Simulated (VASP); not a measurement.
# Au (Fm-3m) in VASP: notebook

Au is run at these levels: PBE; tasks: single point, relaxation of cell and atoms.

All numbers are computed with VASP 6.6.1; they aren't measurements. Logs are shortened: lines on timing, memory, paths and dates and some standing lists are left out, and cuts for length are marked.

## (1) The cell of the first run

Symmetry: Fm-3m, No. 225, cubic system. Conventional cell: a = 4.158 Å, b = 4.158 Å, c = 4.158 Å, α = 90.00°, β = 90.00°, γ = 90.00°. Au (site symmetry m-3m) has 12 Au at 2.94 Å within 3.9 Å.

## (2) Single point, PBE

File INCAR:

```
ALGO = Normal
EDIFF = 1E-6
ENCUT = 500
GGA = PE
GGA_COMPAT = F
ISIF = 2
ISMEAR = 0
LASPH = T
LCHARG = T
LELF = T
LREAL = F
LVHAR = T
LWAVE = F
NBANDS = 12
NELM = 120
PREC = Accurate
SIGMA = 0.1
```

File KPOINTS:

```
k-points
0
Gamma
  18 18 18
```

File POSCAR:

```
Au
1.0
    0.0000000000      2.0790566879      2.0790566879
    2.0790566879      0.0000000000      2.0790566879
    2.0790566879      2.0790566879      0.0000000000
Au
1
Direct
    0.0000000000      0.0000000000      0.0000000000
```

Potentials or basis: VASP PAW PBE potentials, release 64 (Au).

The run is started by

```sh
$ cat potpaw_PBE.64/Au/POTCAR > POTCAR
$ mpirun -np 1 vasp_std > vasp.out
```

OUTCAR:

```text
EDIFF = 1E-6
   ENCUT = 500
   GGA = PE
   ISIF = 2
   ISMEAR = 0
   LASPH = T
   LREAL = F
   NELM = 120
   PREC = Accurate

 ion  position               nearest neighbor table
   1  0.000  0.000  0.000-

  LATTYP: Found a face centered cubic cell.
 ALAT       =     4.1581133758

  Lattice vectors:

 A1 = (   0.0000000000,   2.0790566879,   2.0790566879)
 A2 = (   2.0790566879,   0.0000000000,   2.0790566879)
 A3 = (   2.0790566879,   2.0790566879,   0.0000000000)

Analysis of symmetry for initial positions (statically):
=====================================================================
 Subroutine PRICEL returns:
 Original cell was already a primitive cell.

 Routine SETGRP: Setting up the symmetry group for a
 face centered cubic supercell.

 Subroutine GETGRP returns: Found 48 space group operations
 (whereof 48 operations were pure point group operations)
 out of a pool of 48 trial point group operations.

The static configuration has the point symmetry O_h .

Analysis of symmetry for dynamics (positions and initial velocities):
=====================================================================
 Subroutine PRICEL returns:
 Original cell was already a primitive cell.

 Routine SETGRP: Setting up the symmetry group for a
 face centered cubic supercell.

 Subroutine GETGRP returns: Found 48 space group operations
 (whereof 48 operations were pure point group operations)
 out of a pool of 48 trial point group operations.

The dynamic configuration has the point symmetry O_h .

 Subroutine INISYM returns: Found 48 space group operations
 (whereof 48 operations are pure point group operations),
 and found     1 'primitive' translations

----------------------------------------------------------------------------------------

                                     Primitive cell

  volume of cell :      17.9733

  direct lattice vectors                    reciprocal lattice vectors
     0.000000000  2.079056688  2.079056688    -0.240493683  0.240493683  0.240493683
     2.079056688  0.000000000  2.079056688     0.240493683 -0.240493683  0.240493683
     2.079056688  2.079056688  0.000000000     0.240493683  0.240493683 -0.240493683

  length of vectors
     2.940230165  2.940230165  2.940230165     0.416547278  0.416547278  0.416547278

  position of ions in fractional coordinates (direct lattice)
     0.000000000  0.000000000  0.000000000

  ion indices of the primitive-cell ions
   primitive index   ion index
                 1           1

----------------------------------------------------------------------------------------

 KPOINTS: k-points

Automatic generation of k-mesh.
 Grid dimensions read from file:
 generate k-points for:   18   18   18

 Generating k-lattice:

  Cartesian coordinates                     Fractional coordinates (reciprocal lattice)
    -0.013360760  0.013360760  0.013360760     0.055555556  0.000000000  0.000000000
     0.013360760 -0.013360760  0.013360760     0.000000000  0.055555556  0.000000000
     0.013360760  0.013360760 -0.013360760     0.000000000  0.000000000  0.055555556

  Length of vectors
     0.023141515  0.023141515  0.023141515

  Shift w.r.t. Gamma in fractional coordinates (k-lattice)
     0.000000000  0.000000000  0.000000000

 Subroutine IBZKPT returns following result:
 ===========================================

 Found    195 irreducible k-points:

 Following reciprocal coordinates:
            Coordinates               Weight
  0.000000  0.000000  0.000000      1.000000
  0.055556  0.000000  0.000000      8.000000
  0.111111  0.000000  0.000000      8.000000
  0.166667  0.000000  0.000000      8.000000
  0.222222  0.000000  0.000000      8.000000
  0.277778  0.000000  0.000000      8.000000
[... 16 lines left out ...]
 -0.277778  0.055556  0.000000     24.000000
 -0.222222  0.055556  0.000000     24.000000
 [... further k-points ...]
   k-points           NKPTS =    195   k-points in BZ     NKDIM =    195   number of bands    NBANDS=     12
   number of dos      NEDOS =    301   number of ions     NIONS =      1
   total plane-waves  NPLWV =  13824
   dimension x,y,z NGX =    24 NGY =   24 NGZ =   24
   dimension x,y,z NGXF=    48 NGYF=   48 NGZF=   48
   ions per type =               1
   NGX,Y,Z   is equivalent  to a cutoff of  13.57, 13.57, 13.57 a.u.
   NGXF,Y,Z  is equivalent  to a cutoff of  27.14, 27.14, 27.14 a.u.
 SYSTEM =  unknown system
   PREC   = accura    normal or accurate (medium, high low for compatibility)
   ISTART =      0    job   : 0-new  1-cont  2-samecut
   ICHARG =      2    charge: 1-file 2-atom 10-const
   ISPIN  =      1    spin polarized calculation?
   LNONCOLLINEAR =      F non collinear calculations
   LSORBIT =      F    spin-orbit coupling
   LASPH  =      T    aspherical Exc in radial PAW
   ENCUT  =  500.0 eV  36.75 Ry    6.06 a.u.   5.36  5.36  5.36*2*pi/ulx,y,z
   NELM   =    120;   NELMIN=  2; NELMDL= -5     # of ELM steps
   EDIFF  = 0.1E-05   stopping-criterion for ELM
   LREAL  =      F    real-space projection
   EDIFFG = 0.1E-04   stopping-criterion for IOM
   NSW    =      0    number of steps for IOM
   IBRION =     -1    ionic relax: 0-MD 1-quasi-New 2-CG
   NFREE  =      0    steps in history (QN), initial steepest desc. (CG)
   ISIF   =      2    stress and relaxation
   ISYM   =      2    0-nonsym 1-usesym 2-fastsym
   POTIM  = 0.5000    time-step for ionic-motion
   TEBEG  =    0.0;   TEEND  =   0.0 temperature during run
   PSTRESS=    0.0 pullay stress
   NELECT =      11.0000    total number of electrons
   NUPDOWN=      -1.0000    fix difference up-down
   EMIN   =  10.00;   EMAX   =-10.00  energy-range for DOS
   EFERMI =   0.00;   METHOD = LEGACY
   ISMEAR =     0;   SIGMA  =   0.10  broadening in eV -4-tet -1-fermi 0-gaus
   EFERMI_NEDOS =   21; number of points for ismear=-14 and -15
   IALGO  =     38    algorithm
   IMIX   =      4    mixing-type and parameters
     AMIX     =   0.40;   BMIX     =  1.00
     AMIX_MAG =   1.60;   BMIX_MAG =  1.00
  volume/ion in A,a.u.               =      17.97       121.29
  Fermi-wavevector in a.u.,A,eV,Ry     =   1.389940  2.626606 26.285548  1.931933
  Thomas-Fermi vector in A             =   2.513923
   LORBIT       =      0    0 simple, 1 ext, 2 COOP (PROOUT), +10 PAW based schemes
   GGA     = PE    functional components
   LHFCALC =     F    Hartree Fock is set to
   AEXX    =    0.0000 exact exchange contribution
   IVDW    =     0    specifies the selected vdW correction
   LEPSILON=     F    determine dielectric tensor
   LRPA    =     F    only Hartree local field effects (RPA)
 non-spin polarized calculation
 Gauss-broadening in eV      SIGMA  =   0.10
  energy-cutoff  :      500.00
  volume of cell :       17.97
 maximum number of plane-waves:       471
 NGX is ok and might be reduce to    24

 number of electron      11.0000001 magnetization

 Free energy of the ion-electron system (eV)
  ---------------------------------------------------
  ext. energy  EPLUGINS =         0.00000000
  ---------------------------------------------------
  free energy    TOTEN  =        -3.22239260 eV

  energy without entropy =       -3.22112624  energy(sigma->0) =       -3.22175942

 E-fermi :   8.5638     XC(G=0): -12.3998

 val. band max:        8.5484559210   @ k =   0.5000   0.2778   0.1111
 cond. band min:       8.5927766554   @ k =   0.5000   0.1667   0.0556
 fundamental gap:      0.0443207344
 Fermi energy:         8.5637832408

 k-point     1 :       0.0000    0.0000    0.0000
  band No.  band energies     occupation
      1      -0.6938      2.00000
      2       4.1956      2.00000
      3       4.1956      2.00000
      4       4.1956      2.00000
      5       5.5738      2.00000
      6       5.5738      2.00000
      7      23.1933      0.00000
      8      26.8862      0.00000
      9      26.8862      0.00000
     10      26.8862      0.00000
     11      31.6248      0.00000
     12      35.7043      0.00000

 k-point     2 :       0.0556    0.0000    0.0000
  band No.  band energies     occupation
      1      -0.5910      2.00000
      2       4.1638      2.00000
      3       4.2301      2.00000
      4       4.2301      2.00000
      5       5.5586      2.00000
      6       5.5586      2.00000
      7      23.3053      0.00000
      8      26.1689      0.00000
      9      26.9979      0.00000
     10      26.9979      0.00000
     11      32.1860      0.00000
     12      34.4648      0.00000

 k-point     3 :       0.1111    0.0000    0.0000
  band No.  band energies     occupation
      1      -0.2902      2.00000
      2       4.0834      2.00000
      3       4.3199      2.00000
      4       4.3199      2.00000
      5       5.5280      2.00000
      6       5.5280      2.00000
      7      23.5168      0.00000
      8      24.7174      0.00000
      9      27.3086      0.00000
     10      27.3086      0.00000
     11      31.7511      0.00000
     12      33.8563      0.00000

 k-point     4 :       0.1667    0.0000    0.0000
  band No.  band energies     occupation
      1       0.1796      2.00000
      2       4.0015      2.00000
      3       4.4204      2.00000
      4       4.4204      2.00000
      5       5.5297      2.00000
      6       5.5297      2.00000
      7      22.5063      0.00000
      8      24.2087      0.00000
      9      27.7269      0.00000
     10      27.7269      0.00000
     11      30.4499      0.00000
     12      32.5184      0.00000

 k-point     5 :       0.2222    0.0000    0.0000
  band No.  band energies     occupation
      1       0.7498      2.00000
      2       4.0089      2.00000
      3       4.4638      2.00000
      4       4.4638      2.00000
      5       5.6314      2.00000
      6       5.6314      2.00000
      7      20.5027      0.00000
      8      24.2592      0.00000
      9      28.0027      0.00000
     10      28.0027      0.00000
     11      29.8682      0.00000
     12      31.4566      0.00000
[... 228 lines left out ...]
      1       1.8360      2.00000
      2       4.1918      2.00000
      3       4.2685      2.00000
      4       5.8199      2.00000
      5       6.3641      2.00000
      6       7.1790      2.00000
      7      13.4995      0.00000
      8      22.9434      0.00000
      9      24.9295      0.00000
     10      26.1734      0.00000
     11      31.9858      0.00000
     12      32.5212      0.00000

 k-point    22 :      -0.3333    0.0556    0.0000
  band No.  band energies     occupation
      1       1.7588      2.00000
      2       4.2772      2.00000
      3       4.3483      2.00000
      4       5.0226      2.00000
      5       6.0680      2.00000
      6       6.6191      2.00000
      7      15.5166      0.00000
      8      23.3057      0.00000
      9      25.3850      0.00000
     10      27.2280      0.00000
     11      30.9467      0.00000
     12      31.9398      0.00000

 k-point    23 :      -0.2778    0.0556    0.0000
  band No.  band energies     occupation
      1       1.5068      2.00000
      2       4.2539      2.00000
      3       4.4435      2.00000
      4       4.4468      2.00000
      5       5.7525      2.00000
      6       6.2383      2.00000
      7      17.6707      0.00000
      8      23.7470      0.00000
      9      26.0235      0.00000
     10      28.5018      0.00000
     11      29.8150      0.00000
     12      31.1870      0.00000

 k-point    24 :      -0.2222    0.0556    0.0000
  band No.  band energies     occupation
      1       1.0269      2.00000
      2       3.9664      2.00000
      3       4.4784      2.00000
      4       4.5106      2.00000
      5       5.4946      2.00000
      6       5.9326      2.00000
      7      19.8450      0.00000
      8      24.1031      0.00000
      9      26.6295      0.00000
     10      29.0670      0.00000
     11      29.3842      0.00000
     12      30.9387      0.00000

 [... further k-points ...]

------------------------ aborting loop because EDIFF is reached ----------------------------------------

  FORCE on cell =-STRESS in cart. coord.  units (eV):
  Direction    XX          YY          ZZ          XY          YZ          ZX
  --------------------------------------------------------------------------------------
  -------------------------------------------------------------------------------------
  Total       -0.0281723     -0.0281723     -0.0281723     -0.0000000     -0.0000000     -0.0000000
  in kB       -2.5113342     -2.5113342     -2.5113342     -0.0000000     -0.0000000     -0.0000000
  external PRESSURE =      -2.5113342 kB  Pullay stress =       0.0000000 kB

 VOLUME and BASIS-vectors are now :
 -----------------------------------------------------------------------------
  energy-cutoff  :      500.00
  volume of cell :       17.97
      direct lattice vectors                 reciprocal lattice vectors
     0.000000000  2.079056688  2.079056688    -0.240493683  0.240493683  0.240493683
     2.079056688  0.000000000  2.079056688     0.240493683 -0.240493683  0.240493683
     2.079056688  2.079056688  0.000000000     0.240493683  0.240493683 -0.240493683

 POSITION                                       TOTAL-FORCE (eV/Angst)
 -----------------------------------------------------------------------------------
      0.00000      0.00000      0.00000         0.000000     -0.000000      0.000000
 -----------------------------------------------------------------------------------
    total drift:                                0.000000      0.000000     -0.000000

  FREE ENERGIE OF THE ION-ELECTRON SYSTEM (eV)
  ---------------------------------------------------
  free  energy   TOTEN  =        -3.2223925975 eV

  energy  without entropy=       -3.2211262391  energy(sigma->0) =       -3.22175942
```

Wall time 27 s (1 thread of Intel Xeon 8481C, shared host); peak memory 0.17 GiB.

Results:

```yaml
Free_energy: -3.2224 eV
Pressure: -0.3 GPa
Band_gap_on_the_k_mesh: zero (an odd number of electrons rules out a gap without spin polarisation)
```

Levels at points of the mesh, in eV from the Fermi level:
| k point | band 2 | band 3 | band 4 | band 5 | band 6 | band 7 | band 8 | band 9 | band 10 | band 11 |
| --- | --- | --- | --- | --- | --- | --- | --- | --- | --- | --- |
| (0.00, 0.00, 0.00) | -4.37 | -4.37 | -4.37 | -2.99 | -2.99 | 14.63 | 18.32 | 18.32 | 18.32 | 23.06 |
| (0.50, 0.00, 0.00) | -4.40 | -4.40 | -1.90 | -1.90 | -0.66 | 2.84 | 14.07 | 16.78 | 16.78 | 24.18 |
| (0.50, 0.50, 0.00) | -6.25 | -1.94 | -1.60 | -1.60 | 1.22 | 5.40 | 9.90 | 9.90 | 16.69 | 19.14 |

Caveat: spin-orbit coupling is left out, which moves the levels of the heavy elements.

(Continued in part 2 of 2.)

The gap in the log of VASP goes by the Fermi energy; the results here count the filled bands.